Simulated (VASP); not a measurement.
Write the native input for VASP 6.6.1 that does the following.

| Item | Value |
| --- | --- |
| Task | single point |
| Functional | LDA |
| Potentials or basis | VASP PAW LDA potentials, release 64 (Si, C, H) |
| Cutoff | 520 eV |
| k mesh | 4 × 4 × 1 |
| Occupations | gaussian, width 0.05 eV |
| Spin | no spin polarisation |
| Dipole correction | yes |
| Further INCAR settings | LREAL = Auto; ALGO = Normal; EDIFF = 1e-07; NBANDS = 64 |

The structure of Si3H2C2 lies in POSCAR:

```
Si3H2C2
1.0
    6.1223116280      0.0000000000      0.0000000000
    0.0000000000      6.1223116280      0.0000000000
    0.0000000000      0.0000000000     18.0336064671
Si C H
12 8 8
Direct
    0.2500000000      0.2500000000      0.2691906584
    0.2500000000      0.7500000000      0.2691906584
    0.7500000000      0.2500000000      0.2691906584
    0.7500000000      0.7500000000      0.2691906584
    0.5000029455      0.5000008757      0.3907375630
    0.5000029455     -0.0000008757      0.3907375630
   -0.0000029612      0.5000008705      0.3907388062
   -0.0000029612     -0.0000008705      0.3907388062
    0.7500000468      0.7500000000      0.5120714920
    0.7500000258      0.2500000000      0.5120687047
    0.2499998925      0.7500000000      0.5120561097
    0.2499998941      0.2500000000      0.5120561097
    0.7500000000      0.5000000000      0.3292053881
    0.7500000000      0.0000000000      0.3292053881
    0.2500000000      0.5000000000      0.3292053881
    0.2500000000      0.0000000000      0.3292053881
   -0.0000066543      0.7500000000      0.4478909634
   -0.0000059853      0.2500000000      0.4478907375
    0.5000066069      0.7500000000      0.4478907211
    0.5000059323      0.2500000000      0.4478904944
    0.1018236707      0.2500000000      0.2043633518
    0.3981348503      0.2500000000      0.2043580857
    0.3981348503      0.7500000000      0.2043580857
    0.1018236707      0.7500000000      0.2043633518
    0.6018651497      0.2500000000      0.2043580857
    0.8981763293      0.2500000000      0.2043633518
    0.8981763293      0.7500000000      0.2043633518
    0.6018651497      0.7500000000      0.2043580857
```

One way to write it, as run:

INCAR

```
PREC = Accurate
ENCUT = 520
EDIFF = 1E-7
ISMEAR = 0
SIGMA = 0.05
LREAL = Auto
LASPH = True
NELM = 60
ALGO = Normal
ISIF = 2
LWAVE = False
LCHARG = True
LDIPOL = True
IDIPOL = 3
DIPOL = 0.5 0.5 0.337
GGA = CA
LELF = True
LVHAR = True
LVACPOTAV = True
NBANDS = 64
```

KPOINTS

```
regular mesh
0
Gamma
  4 4 1
```

Potentials or basis: VASP PAW LDA potentials, release 64 (Si, C, H).

Command:

```bash
$ cat potpaw_LDA.64/Si/POTCAR potpaw_LDA.64/C/POTCAR potpaw_LDA.64/H/POTCAR > POTCAR
$ mpirun -np 1 vasp_std > vasp.out
```

Results of the run:

| Quantity | Value |
| --- | --- |
| Largest force | 1.249 eV/Å |
| Band gap on the k mesh | zero (bands 44 and 45 overlap by 1.23 eV) |

Run time: 31 min on 1 thread of Intel Xeon 8259CL, with other jobs on the host, peak memory 0.61 GiB.
